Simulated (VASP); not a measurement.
# GaN (Cm) in VASP: further runs

GaN is run at these levels: PBE; tasks: single point.

All numbers are computed with VASP 6.6.1; they aren't measurements. Logs are shortened: lines on timing, memory, paths and dates and some standing lists are left out, and cuts for length are marked.

### Step 1. The cell of the first run

Symmetry: Cm, No. 8, monoclinic system. The conventional cell has a = 5.508 Å, b = 3.180 Å, c = 5.166 Å, α = 90.00°, β = 90.00°, γ = 90.00°. Within 2.5 Å of Ga (site symmetry m) lie 4 N at 1.87 to 2.02 Å. Within 2.5 Å of Ga (site symmetry m) lie 4 N at 1.89 to 2.02 Å. Within 2.5 Å of N (site symmetry m) lie 4 Ga at 1.89 to 2.02 Å. Within 2.5 Å of N (site symmetry m) lie 4 Ga at 1.87 to 2.02 Å.

### Step 2. Single point, PBE

INCAR reads:

```
PREC     = Accurate       # precision mode
ENCUT    = 520            # plane-wave cutoff, eV
EDIFF    = 1E-7           # SCF threshold, eV
ISMEAR   = 0              # smearing method
SIGMA    = 0.05           # smearing width, eV
LREAL    = False          # projectors in reciprocal space
LASPH    = True           # aspherical terms in the spheres
NELM     = 80             # most SCF steps
ALGO     = Normal         # electronic algorithm
ISIF     = 2              # what is computed and relaxed
LWAVE    = False          # write WAVECAR
LCHARG   = True           # write CHGCAR
GGA      = PE             # functional
LELF     = True           # ELF
LVHAR    = True         
NBANDS   = 26             # bands
```

KPOINTS reads:

```
Automatic mesh
0
Gamma
  12 12 6
```

POSCAR reads:

```
GaN
1.0
    3.1799996605      0.0000000000      0.0000000000
   -1.5899998303      2.7539604900      0.0000000000
    0.0000000000      0.0000000000      5.1660000000
Ga N
2 2
Direct
    0.3333333333      0.6666666667      0.0000000000
    0.6666666667      0.3333333333      0.5000000000
    0.3543703306      0.6771851653      0.3907777479
    0.6877036639      0.3438518319      0.8907777479
```

Potentials or basis: VASP PAW PBE potentials, release 64 (Ga_d, N).

On the command line:

```bash
$ cat potpaw_PBE.64/Ga_d/POTCAR potpaw_PBE.64/N/POTCAR > POTCAR
$ mpirun -np 1 vasp_std > vasp.out
```

OUTCAR:

```text
PREC = Accurate
   ENCUT = 520
   EDIFF = 1E-7
   ISMEAR = 0
   LREAL = False
   LASPH = True
   NELM = 80
   ISIF = 2
   GGA = PE

 ion  position               nearest neighbor table
   1  0.333  0.667  0.000-   4 1.87   4 1.95   4 1.95   3 2.02
   2  0.667  0.333  0.500-   3 1.89   3 1.89   3 1.98   4 2.02
   3  0.354  0.677  0.391-   2 1.89   2 1.89   2 1.98   1 2.02
   4  0.688  0.344  0.891-   1 1.87   1 1.95   1 1.95   2 2.02

  LATTYP: Found a hexagonal cell.
 ALAT       =     3.1799996605
 C/A-ratio  =     1.6245284753

  Lattice vectors:

 A1 = (   3.1799996605,   0.0000000000,   0.0000000000)
 A2 = (  -1.5899998303,   2.7539604900,   0.0000000000)
 A3 = (   0.0000000000,   0.0000000000,   5.1660000000)

Analysis of symmetry for initial positions (statically):
=====================================================================
 Subroutine PRICEL returns:
 Original cell was already a primitive cell.

 Routine SETGRP: Setting up the symmetry group for a
 hexagonal supercell.

 Subroutine GETGRP returns: Found  2 space group operations
 (whereof  2 operations were pure point group operations)
 out of a pool of 24 trial point group operations.

The static configuration has the point symmetry C_1h.

Analysis of symmetry for dynamics (positions and initial velocities):
=====================================================================
 Subroutine PRICEL returns:
 Original cell was already a primitive cell.

 Routine SETGRP: Setting up the symmetry group for a
 hexagonal supercell.

 Subroutine GETGRP returns: Found  2 space group operations
 (whereof  2 operations were pure point group operations)
 out of a pool of 24 trial point group operations.

The dynamic configuration has the point symmetry C_1h.

 Subroutine INISYM returns: Found  2 space group operations
 (whereof  2 operations are pure point group operations),
 and found     1 'primitive' translations

----------------------------------------------------------------------------------------

                                     Primitive cell

  volume of cell :      45.2417

  direct lattice vectors                    reciprocal lattice vectors
     3.179999661  0.000000000  0.000000000     0.314465442  0.181556708  0.000000000
    -1.589999830  2.753960490  0.000000000     0.000000000  0.363113416  0.000000000
     0.000000000  0.000000000  5.166000000     0.000000000  0.000000000  0.193573364

  length of vectors
     3.179999661  3.179999661  5.166000000     0.363113416  0.363113416  0.193573364

  position of ions in fractional coordinates (direct lattice)
     0.333333333  0.666666667  0.000000000
     0.666666667  0.333333333  0.500000000
     0.354370331  0.677185165  0.390777748
     0.687703664  0.343851832  0.890777748

  ion indices of the primitive-cell ions
   primitive index   ion index
                 1           1
                 2           2
                 3           3
                 4           4

----------------------------------------------------------------------------------------

 KPOINTS: Automatic mesh

Automatic generation of k-mesh.
 Grid dimensions read from file:
 generate k-points for:   12   12    6

 Generating k-lattice:

  Cartesian coordinates                     Fractional coordinates (reciprocal lattice)
     0.026205454  0.015129726  0.000000000     0.083333333  0.000000000  0.000000000
     0.000000000  0.030259451  0.000000000     0.000000000  0.083333333  0.000000000
     0.000000000  0.000000000  0.032262227     0.000000000  0.000000000  0.166666667

  Length of vectors
     0.030259451  0.030259451  0.032262227

  Shift w.r.t. Gamma in fractional coordinates (k-lattice)
     0.000000000  0.000000000  0.000000000

 Subroutine IBZKPT returns following result:
 ===========================================

 Found    242 irreducible k-points:

 Following reciprocal coordinates:
            Coordinates               Weight
  0.000000  0.000000  0.000000      1.000000
  0.083333  0.000000  0.000000      2.000000
  0.000000  0.083333  0.000000      4.000000
  0.166667  0.000000  0.000000      2.000000
  0.000000  0.166667  0.000000      4.000000
  0.250000  0.000000  0.000000      2.000000
[... 16 lines left out ...]
 -0.083333  0.416667  0.000000      4.000000
 -0.416667  0.333333  0.000000      4.000000
 [... further k-points ...]
   k-points           NKPTS =    242   k-points in BZ     NKDIM =    242   number of bands    NBANDS=     26
   number of dos      NEDOS =    301   number of ions     NIONS =      4
   total plane-waves  NPLWV =  23040
   dimension x,y,z NGX =    24 NGY =   24 NGZ =   40
   dimension x,y,z NGXF=    48 NGYF=   48 NGZF=   80
   ions per type =               2   2
   NGX,Y,Z   is equivalent  to a cutoff of  12.55, 12.55, 12.87 a.u.
   NGXF,Y,Z  is equivalent  to a cutoff of  25.09, 25.09, 25.74 a.u.
 SYSTEM =  unknown system
   PREC   = accura    normal or accurate (medium, high low for compatibility)
   ISTART =      0    job   : 0-new  1-cont  2-samecut
   ICHARG =      2    charge: 1-file 2-atom 10-const
   ISPIN  =      1    spin polarized calculation?
   LNONCOLLINEAR =      F non collinear calculations
   LSORBIT =      F    spin-orbit coupling
   LASPH  =      T    aspherical Exc in radial PAW
   ENCUT  =  520.0 eV  38.22 Ry    6.18 a.u.   5.91  5.91  9.61*2*pi/ulx,y,z
   NELM   =     80;   NELMIN=  2; NELMDL= -5     # of ELM steps
   EDIFF  = 0.1E-06   stopping-criterion for ELM
   LREAL  =      F    real-space projection
   EDIFFG = 0.1E-05   stopping-criterion for IOM
   NSW    =      0    number of steps for IOM
   IBRION =     -1    ionic relax: 0-MD 1-quasi-New 2-CG
   NFREE  =      0    steps in history (QN), initial steepest desc. (CG)
   ISIF   =      2    stress and relaxation
   ISYM   =      2    0-nonsym 1-usesym 2-fastsym
   POTIM  = 0.5000    time-step for ionic-motion
   TEBEG  =    0.0;   TEEND  =   0.0 temperature during run
   PSTRESS=    0.0 pullay stress
   NELECT =      36.0000    total number of electrons
   NUPDOWN=      -1.0000    fix difference up-down
   EMIN   =  10.00;   EMAX   =-10.00  energy-range for DOS
   EFERMI =   0.00;   METHOD = LEGACY
   ISMEAR =     0;   SIGMA  =   0.05  broadening in eV -4-tet -1-fermi 0-gaus
   EFERMI_NEDOS =   21; number of points for ismear=-14 and -15
   IALGO  =     38    algorithm
   IMIX   =      4    mixing-type and parameters
     AMIX     =   0.40;   BMIX     =  1.00
     AMIX_MAG =   1.60;   BMIX_MAG =  1.00
  volume/ion in A,a.u.               =      11.31        76.33
  Fermi-wavevector in a.u.,A,eV,Ry     =   1.517036  2.866783 31.312431  2.301399
  Thomas-Fermi vector in A             =   2.626346
   LORBIT       =      0    0 simple, 1 ext, 2 COOP (PROOUT), +10 PAW based schemes
   GGA     = PE    functional components
   LHFCALC =     F    Hartree Fock is set to
   AEXX    =    0.0000 exact exchange contribution
   IVDW    =     0    specifies the selected vdW correction
   LEPSILON=     F    determine dielectric tensor
   LRPA    =     F    only Hartree local field effects (RPA)
 non-spin polarized calculation
 Gauss-broadening in eV      SIGMA  =   0.05
  energy-cutoff  :      520.00
  volume of cell :       45.24
 maximum number of plane-waves:      1236
   NGX = 11   NGY = 11   NGZ = 19

 number of electron      35.9999999 magnetization

 Free energy of the ion-electron system (eV)
  ---------------------------------------------------
  ext. energy  EPLUGINS =         0.00000000
  ---------------------------------------------------
  free energy    TOTEN  =       -24.18297423 eV

  energy without entropy =      -24.18297423  energy(sigma->0) =      -24.18297423

 E-fermi :   5.7454     XC(G=0): -11.7196

 val. band max:        5.5449389850   @ k =   0.0000   0.0000   0.0000
 cond. band min:       7.4278984356   @ k =   0.0000   0.0000   0.0000
 fundamental gap:      1.8829594506
 Fermi energy:         5.7453759430

 k-point     1 :       0.0000    0.0000    0.0000
  band No.  band energies     occupation
      1     -10.6690      2.00000
      2      -9.7524      2.00000
      3      -8.0318      2.00000
      4      -8.0255      2.00000
      5      -7.9930      2.00000
      6      -7.9725      2.00000
[... 18 lines left out ...]
     25      17.1508      0.00000
     26      17.1665      0.00000

 k-point     2 :       0.0833    0.0000    0.0000
  band No.  band energies     occupation
      1     -10.5982      2.00000
      2      -9.7302      2.00000
      3      -8.0255      2.00000
      4      -8.0203      2.00000
      5      -7.9722      2.00000
      6      -7.9569      2.00000
[... 18 lines left out ...]
     25      16.8199      0.00000
     26      17.3297      0.00000

 k-point     3 :       0.0000    0.0833    0.0000
  band No.  band energies     occupation
      1     -10.5980      2.00000
      2      -9.7298      2.00000
      3      -8.0371      2.00000
      4      -8.0074      2.00000
      5      -7.9716      2.00000
      6      -7.9609      2.00000
[... 18 lines left out ...]
     25      16.7998      0.00000
     26      17.3496      0.00000

 k-point     4 :       0.1667    0.0000    0.0000
  band No.  band energies     occupation
      1     -10.4050      2.00000
      2      -9.6750      2.00000
      3      -8.0054      2.00000
      4      -7.9916      2.00000
      5      -7.9376      2.00000
      6      -7.9144      2.00000
[... 18 lines left out ...]
     25      16.7103      0.00000
     26      17.7480      0.00000
[... 496 lines left out ...]
      1      -9.8073      2.00000
      2      -9.5498      2.00000
      3      -7.9623      2.00000
      4      -7.9388      2.00000
      5      -7.8234      2.00000
      6      -7.7978      2.00000
[... 18 lines left out ...]
     25      16.9999      0.00000
     26      18.9083      0.00000

 k-point    23 :      -0.0833    0.4167    0.0000
  band No.  band energies     occupation
      1      -9.8040      2.00000
      2      -9.5454      2.00000
      3      -7.9680      2.00000
      4      -7.9360      2.00000
      5      -7.8234      2.00000
      6      -7.8006      2.00000
[... 18 lines left out ...]
     25      16.9989      0.00000
     26      18.9247      0.00000

 k-point    24 :      -0.4167    0.3333    0.0000
  band No.  band energies     occupation
      1      -9.8042      2.00000
      2      -9.5467      2.00000
      3      -7.9667      2.00000
      4      -7.9355      2.00000
      5      -7.8228      2.00000
      6      -7.8023      2.00000
[... 18 lines left out ...]
     25      16.9956      0.00000
     26      18.9217      0.00000

 [... further k-points ...]

------------------------ aborting loop because EDIFF is reached ----------------------------------------

  FORCE on cell =-STRESS in cart. coord.  units (eV):
  Direction    XX          YY          ZZ          XY          YZ          ZX
  --------------------------------------------------------------------------------------
  -------------------------------------------------------------------------------------
  Total        2.9887485      2.9136529      1.0608660      0.0650347      0.3328431      0.5765014
  in kB      105.8426667    103.1832537     37.5691976      2.3031192     11.7872093     20.4160512
  external PRESSURE =      82.1983727 kB  Pullay stress =       0.0000000 kB

 VOLUME and BASIS-vectors are now :
 -----------------------------------------------------------------------------
  energy-cutoff  :      520.00
  volume of cell :       45.24
      direct lattice vectors                 reciprocal lattice vectors
     3.179999661  0.000000000  0.000000000     0.314465442  0.181556708  0.000000000
    -1.589999830  2.753960490  0.000000000     0.000000000  0.363113416  0.000000000
     0.000000000  0.000000000  5.166000000     0.000000000  0.000000000  0.193573364

 POSITION                                       TOTAL-FORCE (eV/Angst)
 -----------------------------------------------------------------------------------
     -0.00000      1.83597      0.00000         0.839625      0.484758      0.749165
      1.59000      0.91799      2.58300         0.687671      0.397027      0.742357
      0.05017      1.86494      2.01876        -0.684417     -0.395148     -0.742395
      1.64017      0.94695      4.60176        -0.842879     -0.486636     -0.749127
 -----------------------------------------------------------------------------------
    total drift:                               -0.000039     -0.000023      0.000300

  FREE ENERGIE OF THE ION-ELECTRON SYSTEM (eV)
  ---------------------------------------------------
  free  energy   TOTEN  =       -24.1829742274 eV

  energy  without entropy=      -24.1829742274  energy(sigma->0) =      -24.18297423
```

It took 82 s on 1 thread of Intel Xeon 6975P-C (Granite Rapids), shared host; peak memory 0.34 GiB.

Results:

* Free energy: -24.1830 eV
* Pressure: 8.2 GPa
* Largest force: 1.228 eV/Å
* Band gap on the k mesh: 1.88 eV

Forces on the atoms (eV/Å):
```
Ga   0.840  0.485  0.749
Ga   0.688  0.397  0.742
N   -0.684 -0.395 -0.742
N   -0.843 -0.487 -0.749
```

Levels at points of the mesh, in eV from the valence-band top:
| k point | band 15 | band 16 | band 17 | band 18 | band 19 | band 20 | band 21 | band 22 |
| --- | --- | --- | --- | --- | --- | --- | --- | --- |
| (0.00, 0.00, 0.00) | -1.20 | -0.19 | -0.18 | 0.00 | 1.88 | 4.05 | 9.18 | 9.78 |
| (0.50, 0.00, 0.00) | -4.15 | -2.97 | -2.12 | -1.31 | 4.89 | 5.52 | 6.04 | 8.55 |
| (0.00, 0.50, 0.00) | -4.16 | -2.94 | -2.13 | -1.29 | 4.88 | 5.50 | 6.04 | 8.55 |
| (0.00, 0.00, 0.50) | -0.85 | -0.84 | -0.55 | -0.55 | 4.18 | 4.18 | 8.29 | 8.30 |
| (0.50, 0.00, 0.50) | -2.27 | -2.14 | -1.89 | -1.83 | 4.29 | 4.47 | 7.41 | 7.66 |
| (0.00, 0.50, 0.50) | -2.25 | -2.20 | -1.84 | -1.82 | 4.33 | 4.42 | 7.46 | 7.58 |

Caveat: the cell differs from its parent crystal (all N atoms moved -0.100 Å, as atom 3 towards its neighbour atom 4 (N) at 3.169 Å); the stress differs along the axes, from 4 to 11 GPa; forces of over 1 eV/Å act on the atoms, so gaps and moduli don't describe the material at rest.

(Part 1 of 2 ends here.)
